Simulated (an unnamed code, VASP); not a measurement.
**Two plane-wave programs on ZrS**

```
CELL_PARAMETERS angstrom
0.00000 2.62639 2.70402
2.41972 0.00000 2.70402
2.41972 2.62639 0.00000
ATOMIC_POSITIONS crystal
Zr 0.00000 0.00000 0.00000
S 0.50000 0.50000 0.50000
```

Change from the starting cell: strain +e along x and -e along y -0.0400, strain +e along z and -e/2 along x and y +0.0467.

Alike in both runs: task single point; functional PBEsol; k mesh 16 × 16 × 16; occupations gaussian, width 0.15 eV; no spin polarisation.

|  | VASP | unnamed code |
| --- | --- | --- |
| version | VASP 6.6.1 | unnamed code |
| potentials or method | VASP PAW PBE potentials, release 64 (Zr_sv, S) | scalar-relativistic, plane waves, PAW |
| plane-wave cutoff (eV) | 520 | 420 |
| valence electrons in the cell | 18 | 18 |

```csv
,VASP,unnamed code,unnamed code less VASP
gap on the k mesh at the Fermi level (eV),none,none,-
pressure (GPa),4.9,4.7,-0.20
"traceless stress, the component that is largest in VASP (GPa)",24.29,24.17,-0.118
```

VASP's potentials were made for PBE, not for PBEsol, and the unnamed code warns of the same on its side. A gap of «none» marks a metal or a gap that the smearing closes. With one functional, cell and mesh, what is left measures potentials, basis and numerics.

Cost of the runs:

|  | VASP | unnamed code |
| --- | --- | --- |
| wall time | not given | 43 s |
| run on | 1 core | 1 thread |
| processor | Intel Xeon Platinum 8259CL (Skylake/Cascade Lake) | Arm Neoverse N1 |
| launch command | `mpirun -np 1 vasp_std > vasp.out` | `dft run input.yaml --threads 1 --pin off --max-ram 2048MiB --backend cpu --events-out ev --progress --plain --runs-dir out` |

Each run was timed once on a shared host, so it is rough. A time includes anything else that the run computed. The unnamed code was a development build. These times show the scale of the cost.
